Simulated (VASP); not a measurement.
Input of a VASP 6.6.1 run:

The input INCAR:

```
PREC = Accurate ; ENCUT = 600
EDIFF = 1E-6 ; ISMEAR = 0
SIGMA = 0.015 ; LREAL = False
LASPH = True ; NELM = 120
ALGO = Normal ; ISIF = 2
LWAVE = False ; LCHARG = False
GGA = PE ; NBANDS = 11
GGA_COMPAT = False
```

Contents of KPOINTS:

```
regular mesh
0
Gamma
  7 7 10
```

POSCAR

```
MgSe
1.0
    4.4902595100      0.0000000000      0.0000000000
   -2.2451297500      3.8886788000      0.0000000000
    0.0000000000      0.0000000000      2.7588116000
Mg Se
1 1
Direct
    0.0000000000      0.0000000000      0.0000000000
    0.6666666700      0.3333333300      0.5000000000
```

Potentials or basis: VASP PAW PBE potentials, release 64 (Mg, Se).

Run with:

```sh
$ cat potpaw_PBE.64/Mg/POTCAR potpaw_PBE.64/Se/POTCAR > POTCAR
$ mpirun -np 1 vasp_std > vasp.out
```

(1) Predict the band gap on the k mesh.

(2) Estimate the pressure.

Results:

(1) zero (bands 4 and 5 overlap by 2.54 eV).

(2) 2.7 GPa.

Caveat: the stress differs along the axes, from -2 to 12 GPa.

Run time: the PBE single point behind this (2 atoms in its input) needed 43 s (wall time) on one MPI rank of Intel Xeon 8259CL. The host was shared with other jobs.
